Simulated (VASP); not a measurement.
# TaN (P1) in VASP: electric field gradients with PBEsol

Aim: the electric field gradients of TaN with PBEsol.

All numbers are computed with VASP 6.6.1; they aren't measurements. Logs are shortened: lines on timing, memory, paths and dates and some standing lists are left out, and cuts for length are marked.

## 1. The cell of the first run

The typed cell holds 6 atoms: a = 5.196 Å, b = 5.174 Å, c = 2.911 Å, α = 89.79°, β = 89.43°, γ = 119.57°.

## 2. Electric field gradients, PBEsol (equal xy, yz and zx shear strains of +1 %)

INCAR

```
PREC = Accurate
ENCUT = 520
EDIFF = 1E-8
ISMEAR = -1
SIGMA = 0.01
LREAL = F
LASPH = T
NELM = 60
ALGO = Normal
ISIF = 2
LWAVE = F
LCHARG = F
GGA = PS
LEFG = T
NBANDS = 33
```

KPOINTS

```
regular mesh
0
Gamma
  6 6 9
```

POSCAR

```
TaN
1.0
    5.1960008669      0.0259800043      0.0259800043
   -2.5755010897      4.4868787466      0.0095093416
    0.0145550000      0.0145550000      2.9110000000
Ta N
3 3
Direct
    0.3333333333      0.6666666667      0.5000000000
    0.6666666667      0.3333333333      0.5000000000
    0.0000000000      0.0000000000      0.0000000000
    0.3928500000      0.0000000000      0.0000000000
    0.6071500000      0.6071500000      0.0000000000
    0.0000000000      0.3928500000      0.0000000000
```

Potentials or basis: VASP PAW PBE potentials, release 64 (Ta_pv, N).

Started as:

```bash
$ cat potpaw_PBE.64/Ta_pv/POTCAR potpaw_PBE.64/N/POTCAR > POTCAR
$ mpirun -np 1 vasp_std > vasp.out
```

OUTCAR:

```text
PREC = Accurate
   ENCUT = 520
   EDIFF = 1E-8
   ISMEAR = -1
   LREAL = F
   LASPH = T
   NELM = 60
   ISIF = 2
   GGA = PS

 ion  position               nearest neighbor table
   1  0.333  0.667  0.500-   5 2.15   4 2.15   6 2.15   4 2.17   5 2.17   6 2.18   2 2.99   2 3.00
                             2 3.01   3 3.32   3 3.32   3 3.33   3 3.33   3 3.35   3 3.36
   2  0.667  0.333  0.500-   6 2.15   4 2.15   5 2.16   5 2.16   6 2.18   4 2.18   1 2.99   1 3.00
                             1 3.01   3 3.32   3 3.32   3 3.33   3 3.33   3 3.35   3 3.36
   3  0.000  0.000  0.000-   6 2.03   4 2.04   5 2.05   2 3.32   1 3.32   1 3.32   2 3.32   2 3.33
                             1 3.33   2 3.33   1 3.33   2 3.35   1 3.35   2 3.36   1 3.36
   4  0.393  0.000  0.000-   3 2.04   1 2.15   2 2.15   1 2.17   2 2.18
   5  0.607  0.607  0.000-   3 2.05   1 2.15   2 2.16   2 2.16   1 2.17
   6  0.000  0.393  0.000-   3 2.03   2 2.15   1 2.15   2 2.18   1 2.18

  LATTYP: Found a triclinic cell.
 ALAT       =     5.9305018487
 B/A-ratio  =     0.4908644915
 C/A-ratio  =     0.8723589846
 COS(alpha) =     0.0036852528
 COS(beta)  =     0.4341686107
 COS(gamma) =     0.4820813214

  Lattice vectors:

 A1 = (  -5.1814458669,  -0.0114250043,   2.8850199957)
 A2 = (   0.0145550000,   0.0145550000,   2.9110000000)
 A3 = (  -2.5755010897,   4.4868787466,   0.0095093416)

Analysis of symmetry for initial positions (statically):
=====================================================================
 Subroutine PRICEL returns:
 Original cell was already a primitive cell.

 Routine SETGRP: Setting up the symmetry group for a
 triclinic supercell.

 Subroutine GETGRP returns: Found  1 space group operations
 (whereof  1 operations were pure point group operations)
 out of a pool of  2 trial point group operations.

The static configuration has the point symmetry C_1 .

Analysis of symmetry for dynamics (positions and initial velocities):
=====================================================================
 Subroutine PRICEL returns:
 Original cell was already a primitive cell.

 Routine SETGRP: Setting up the symmetry group for a
 triclinic supercell.

 Subroutine GETGRP returns: Found  1 space group operations
 (whereof  1 operations were pure point group operations)
 out of a pool of  2 trial point group operations.

The dynamic configuration has the point symmetry C_1 .

 Subroutine INISYM returns: Found  1 space group operations
 (whereof  1 operations are pure point group operations),
 and found     1 'primitive' translations

----------------------------------------------------------------------------------------

                                     Primitive cell

  volume of cell :      68.0579

  direct lattice vectors                    reciprocal lattice vectors
     5.196000867  0.025980004  0.025980004     0.191912443  0.110162342 -0.001510374
    -2.575501090  4.486878747  0.009509342    -0.001105670  0.222239761 -0.001105670
     0.014555000  0.014555000  2.911000000    -0.001709162 -0.001709162  0.343541654

  length of vectors
     5.196130765  5.173526571  2.911072774     0.221288067  0.222245261  0.343550157

  position of ions in fractional coordinates (direct lattice)
     0.333333333  0.666666667  0.500000000
     0.666666667  0.333333333  0.500000000
     0.000000000  0.000000000  0.000000000
     0.392850000  1.000000000  0.000000000
     0.607150000  0.607150000  1.000000000
     1.000000000  0.392850000  1.000000000

  ion indices of the primitive-cell ions
   primitive index   ion index
                 1           1
                 2           2
                 3           3
                 4           4
                 5           5
                 6           6

----------------------------------------------------------------------------------------

 KPOINTS: regular mesh

[... 64 lines left out ...]
   LASPH  =      T    aspherical Exc in radial PAW
   ENCUT  =  520.0 eV  38.22 Ry    6.18 a.u.   9.66  9.62  5.41*2*pi/ulx,y,z
   NELM   =     60;   NELMIN=  2; NELMDL= -5     # of ELM steps
   EDIFF  = 0.1E-07   stopping-criterion for ELM
   LREAL  =      F    real-space projection
   EDIFFG = 0.1E-06   stopping-criterion for IOM
   NSW    =      0    number of steps for IOM
   IBRION =     -1    ionic relax: 0-MD 1-quasi-New 2-CG
   NFREE  =      0    steps in history (QN), initial steepest desc. (CG)
   ISIF   =      2    stress and relaxation
   ISYM   =      2    0-nonsym 1-usesym 2-fastsym
   POTIM  = 0.5000    time-step for ionic-motion
   TEBEG  =    0.0;   TEEND  =   0.0 temperature during run
   PSTRESS=    0.0 pullay stress
   NELECT =      48.0000    total number of electrons
   NUPDOWN=      -1.0000    fix difference up-down
   EMIN   =  10.00;   EMAX   =-10.00  energy-range for DOS
   EFERMI =   0.00;   METHOD = LEGACY
   ISMEAR =    -1;   SIGMA  =   0.01  broadening in eV -4-tet -1-fermi 0-gaus
   EFERMI_NEDOS =   21; number of points for ismear=-14 and -15
   IALGO  =     38    algorithm
   IMIX   =      4    mixing-type and parameters
     AMIX     =   0.40;   BMIX     =  1.00
     AMIX_MAG =   1.60;   BMIX_MAG =  1.00
  volume/ion in A,a.u.               =      11.34        76.55
  Fermi-wavevector in a.u.,A,eV,Ry     =   1.457233  2.753771 28.892350  2.123528
  Thomas-Fermi vector in A             =   2.574058
   LORBIT       =      0    0 simple, 1 ext, 2 COOP (PROOUT), +10 PAW based schemes
   GGA     = PS    functional components
   LHFCALC =     F    Hartree Fock is set to
   AEXX    =    0.0000 exact exchange contribution
   IVDW    =     0    specifies the selected vdW correction
   LEPSILON=     F    determine dielectric tensor
   LRPA    =     F    only Hartree local field effects (RPA)
 non-spin polarized calculation
  energy-cutoff  :      520.00
  volume of cell :       68.06
 maximum number of plane-waves:      1848
 NGX is ok and might be reduce to    40

 number of electron      48.0000001 magnetization

 Free energy of the ion-electron system (eV)
  ---------------------------------------------------
  ext. energy  EPLUGINS =         0.00000000
  ---------------------------------------------------
  free energy    TOTEN  =       -71.42061378 eV

  energy without entropy =      -71.41999732  energy(sigma->0) =      -71.42030555

 E-fermi :   8.1551     XC(G=0): -13.1614

 val. band max:        8.1506734082   @ k =  -0.1667   0.1667   0.2222
 cond. band min:       8.1653887744   @ k =  -0.1667   0.1667   0.3333
 fundamental gap:      0.0147153663
 Fermi energy:         8.1551237817

 k-point     1 :       0.0000    0.0000    0.0000
  band No.  band energies     occupation
      1     -28.0010      2.00000
      2     -27.9971      2.00000
      3     -27.6483      2.00000
      4     -27.6429      2.00000
      5     -27.4720      2.00000
      6     -27.3640      2.00000
[... 853 lines left out ...]
     32      12.0470      0.00000
     33      12.2053      0.00000

 [... further k-points ...]

------------------------ aborting loop because EDIFF is reached ----------------------------------------

  FORCE on cell =-STRESS in cart. coord.  units (eV):
  Direction    XX          YY          ZZ          XY          YZ          ZX
  --------------------------------------------------------------------------------------
  -------------------------------------------------------------------------------------
  Total       -0.9635832     -0.9634241     -1.7179347     -0.8121385     -0.7985216     -0.7952482
  in kB      -22.6840700    -22.6803267    -40.4425416    -19.1188557    -18.7982945    -18.7212350
  external PRESSURE =     -28.6023127 kB  Pullay stress =       0.0000000 kB

 VOLUME and BASIS-vectors are now :
 -----------------------------------------------------------------------------
  energy-cutoff  :      520.00
  volume of cell :       68.06
      direct lattice vectors                 reciprocal lattice vectors
     5.196000867  0.025980004  0.025980004     0.191912443  0.110162342 -0.001510374
    -2.575501090  4.486878747  0.009509342    -0.001105670  0.222239761 -0.001105670
     0.014555000  0.014555000  2.911000000    -0.001709162 -0.001709162  0.343541654

 POSITION                                       TOTAL-FORCE (eV/Angst)
 -----------------------------------------------------------------------------------
      0.02228      3.00719      1.47050        -0.047584     -0.041916      0.006962
      2.61278      1.52022      1.47599         0.047303     -0.041993      0.003442
      0.00000      0.00000      0.00000         0.003322     -0.133774     -0.000150
      2.04125      0.01021      0.01021         0.023203      0.051258      0.036491
      1.59104      2.73998      0.02155         0.005333      0.059854     -0.057591
     -1.01179      1.76267      0.00374        -0.031577      0.106571      0.010846
 -----------------------------------------------------------------------------------
    total drift:                               -0.000507      0.000451      0.000069

  FREE ENERGIE OF THE ION-ELECTRON SYSTEM (eV)
  ---------------------------------------------------
  free  energy   TOTEN  =       -71.4206137756 eV

  energy  without entropy=      -71.4199973239  energy(sigma->0) =      -71.42030555

 Electric field gradients (V/A^2)
---------------------------------------------------------------------
 ion       V_xx      V_yy      V_zz      V_xy      V_xz      V_yz
---------------------------------------------------------------------
   1      99.996    99.164  -199.161    10.091    22.467    23.473
   2      99.007   100.155  -199.162    10.056    23.459    22.489
   3     -89.445   -89.626   179.071     5.840     4.099     4.167
   4     -14.481     4.636     9.845     0.775     0.260     1.639
   5      -0.173    -9.611     9.784    -7.402     0.698     0.010
   6      -0.114    -9.795     9.908     9.162     1.890     1.204
---------------------------------------------------------------------

 Electric field gradients after diagonalization (V/A^2)
 (convention: |V_zz| > |V_xx| > |V_yy|)
----------------------------------------------------------------------
 ion       V_xx      V_yy      V_zz     asymmetry (V_yy - V_xx)/ V_zz
----------------------------------------------------------------------
   1     113.056    89.486  -202.542       0.116
   2     113.029    89.516  -202.545       0.116
   3     -95.376   -83.825   179.201       0.064
   4      10.326     4.188   -14.514       0.423
   5       9.851     3.825   -13.675       0.441
   6      10.834     4.483   -15.316       0.415
----------------------------------------------------------------------

           NMR quadrupolar parameters

 Cq : quadrupolar parameter    Cq=e*Q*V_zz/h
 eta: asymmetry parameters     (V_yy - V_xx)/ V_zz
 Q  : nuclear electric quadrupole moment in mb (millibarn)
----------------------------------------------------------------------
 ion       Cq(MHz)       eta       Q (mb)
----------------------------------------------------------------------
   1      -0.490       0.116       1.000
   2      -0.490       0.116       1.000
   3       0.433       0.064       1.000
   4      -0.035       0.423       1.000
   5      -0.033       0.441       1.000
   6      -0.037       0.415       1.000
----------------------------------------------------------------------
```

It took 7.3 min on 1 thread of Intel Xeon (Emerald Rapids), shared host; peak memory 0.4 GiB.

What came out:

- Free energy: -71.4206 eV
- Pressure: -2.9 GPa
- Largest force: 0.134 eV/Å
- Band gap on the k mesh: zero (bands 24 and 25 overlap by 3.08 eV)
- Largest electric field gradient by atom: Ta -202.5, +179.2 (each value once); N -14.5, -13.7, -15.3 V/Å²

Forces in eV/Å, atoms in the order of the input:
```
Ta  -0.048 -0.042  0.007
Ta   0.047 -0.042  0.003
Ta   0.003 -0.134  0.000
N    0.023  0.051  0.036
N    0.005  0.060 -0.058
N   -0.032  0.107  0.011
```

Levels at points of the mesh, in eV from the Fermi level:
```
           k point  band 20  band 21  band 22  band 23  band 24  band 25  band 26  band 27  band 28  band 29
(0.00, 0.00, 0.00)    -4.95    -4.22    -3.30    -1.90    -0.89    -0.89     0.57     0.59     1.85     1.93
(0.50, 0.00, 0.00)    -4.60    -3.85    -3.81    -2.87    -2.59     1.19     1.79     1.94     2.36     2.41
(0.00, 0.50, 0.00)    -4.59    -3.86    -3.84    -2.82    -2.62     1.21     1.79     1.93     2.41     2.42
(0.50, 0.50, 0.00)    -4.58    -3.91    -3.83    -2.77    -2.65     1.24     1.79     1.93     2.42     2.47
```

Electric field gradients, principal values (V/Å²):
```csv
atom,least,middle,greatest (by size)
1 Ta,89.486,113.056,-202.542
2 Ta,89.516,113.029,-202.545
3 Ta,-83.825,-95.376,179.201
4 N,4.188,10.326,-14.514
5 N,3.825,9.851,-13.675
6 N,4.483,10.834,-15.316
```

Caveat: the cell differs from its parent crystal (equal xy, yz and zx shear strains of +1 %); without QUAD_EFG the Cq values of the log hold for a quadrupole moment of 1 mb, not for the nuclei; the PAW data sets were made with another functional, which shifts forces and pressure a little; spin-orbit coupling is left out, which moves the levels of the heavy elements.
